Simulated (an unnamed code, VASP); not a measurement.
**Te2Mo in VASP and in the unnamed code**

```
CELL_PARAMETERS angstrom
3.45754 0.00000 0.00000
-1.72877 2.99431 0.00000
0.00000 0.00000 17.03803
ATOMIC_POSITIONS crystal
Te 0.33333 0.66667 0.89680
Te 0.33333 0.66667 0.10320
Mo 0.00000 0.00000 0.00000
```

Alike in both runs: task single point; functional PBE; k mesh 12 × 12 × 2; occupations gaussian, width 0.05 eV; no spin polarisation.

|  | VASP | unnamed code |
| --- | --- | --- |
| version | VASP 6.6.1 | unnamed code |
| potentials or method | VASP PAW PBE potentials, release 64 (Te, Mo_sv) | scalar-relativistic, plane waves, PAW |
| plane-wave cutoff (eV) | 520 | 420 |
| valence electrons in the cell | 26 | 46 |

```tsv
	VASP	unnamed code	unnamed code less VASP
gap on the k mesh at the Fermi level (eV)	1.22	1.22	+0.002
least direct gap on the mesh (eV)	1.22	1.22	+0.002
rms of the force components (eV/Å)	0.627	0.618	-0.0086
```

Atom by atom the forces differ by 0.009 eV/Å (rms over components). VASP's potentials hold 26 valence electrons a cell and the unnamed code's 46, so a difference there can come from the potentials and not from the codes.

Neither program's run includes spin-orbit coupling.

How long it took:

|  | VASP | unnamed code |
| --- | --- | --- |
| wall time | not given | 26 s |
| run on | 1 core | 1 thread |
| processor | AMD EPYC 9R45 (Zen 5) | Arm Neoverse N1 |
| launch command | `mpirun -np 1 vasp_std > vasp.out` | `dft run input.yaml --threads 1 --pin off --max-ram 2048MiB --backend cpu --events-out ev --progress --plain --runs-dir out` |

Each time is that of a single run on a shared host, so it is rough. A run may also have computed things that aren't shown. The unnamed code was a development build.
